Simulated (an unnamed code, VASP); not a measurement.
**Mn in VASP and in the unnamed code**

```
CELL_PARAMETERS angstrom
-1.32817 1.51446 1.56578
1.33708 -1.24387 1.30411
1.38441 1.30011 -1.29520
ATOMIC_POSITIONS crystal
Mn 0.00000 0.00000 0.00000
```

Alike in both runs: task single point; functional PBE; k mesh 2 × 2 × 2; occupations gaussian, width 0.012 eV; collinear spin.

|  | VASP | unnamed code |
| --- | --- | --- |
| version | VASP 6.6.1 | unnamed code |
| potentials or method | VASP PAW PBE potentials, release 64 (Mn_sv) | scalar-relativistic, plane waves, PAW |
| plane-wave cutoff (eV) | 680 | 420 |
| valence electrons in the cell | 15 | 15 |

The unnamed code gave:

```
net moment per atom (μB)                                      : 2.50
size of the moment on the site where the two differ most (μB) : 2.03
```

Problem. Which values does VASP return?

Solution. net moment per atom (μB): 2.50; size of the moment on the site where the two differ most (μB): 2.02.

Site moments also hang on the region over which each program counts them. With one functional, cell and mesh, what is left measures potentials, basis and numerics.

The k mesh is coarse, so the values compare programs but aren't converged.

Cost of the runs:

|  | VASP | unnamed code |
| --- | --- | --- |
| wall time | not given | 2.3 s |
| run on | 1 core | 1 thread |
| processor | Intel Xeon Platinum 8259CL (Skylake/Cascade Lake) | not recorded |
| launch command | `mpirun -np 1 vasp_std > vasp.out` | `dft run input.yaml --threads 1 --pin off --max-ram 1331MiB --backend cpu --events-out ev --progress --plain --runs-dir out` |

Each run was timed once on a host shared with other jobs, which can slow it. A run may also have computed things that aren't shown. The unnamed code was a development build. These times show the scale of the cost.
